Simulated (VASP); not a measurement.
Write the native input for VASP 6.6.1 that does the following.

- Task: single point
- Functional: PBE
- Potentials or basis: VASP PAW PBE potentials, release 64 (Al, C, N)
- Cutoff: 600 eV
- k mesh: 6 × 6 × 4
- Occupations: gaussian, width 0.1 eV
- Spin: collinear spin, ferromagnetic start
- Starting moments: [0.0, 1.0, 1.0] μB
- Dipole correction: no
- Further INCAR settings: ALGO = Normal; EDIFF = 1e-06; NBANDS = 17

The structure of AlCN lies in POSCAR:

```
AlCN
1.0
    3.5327558000      0.0000000000      0.0000000000
   -1.7663779000      3.0594562700      0.0000000000
    0.0000000000      0.0000000000      4.0029127000
Al C N
1 1 1
Direct
    0.0000000000      0.0000000000      0.0000000000
    0.6666666700      0.3333333300      0.5000000000
    0.3333333300      0.6666666700      0.5000000000
```

The cell was generated, and may not be a known phase.

These files were run (other wordings do the same):

INCAR

```
SYSTEM = AlCN
  PREC = Accurate
  ENCUT = 600
  EDIFF = 1E-6
  ISMEAR = 0
  SIGMA = 0.1
  LREAL = .False.
  LASPH = .True.
  NELM = 200
  ALGO = Normal
  ISIF = 2
  LWAVE = .False.
  LCHARG = .False.
  ISPIN = 2
  MAGMOM = 0 1 1
  LORBIT = 11
  GGA = PE
  NBANDS = 17
  GGA_COMPAT = .False.
```

KPOINTS

```
Automatic mesh
0
Gamma
  6 6 4
  0 0 0
```

Potentials or basis: VASP PAW PBE potentials, release 64 (Al, C, N).

Run with:

```bash
$ cat potpaw_PBE.64/Al/POTCAR potpaw_PBE.64/C/POTCAR potpaw_PBE.64/N/POTCAR > POTCAR
$ mpirun -np 1 vasp_std > vasp.out
```

It gave:

| Quantity | Value |
| --- | --- |
| Pressure | -21.9 GPa |
| Band gap on the k mesh | zero (filled and empty bands overlap) |
| Net moment | 0.00 μB per cell |
| Valence electrons inside the program's atomic spheres | Al 0.64; C 2.02; N 3.36 |

Caveat: the k points lie up to 0.39 Å⁻¹ apart, too coarse for converged energies and pressures of a metal.

Run time: 40 s on 1 thread of Intel Xeon 8481C (shared host), peak memory 0.19 GiB.
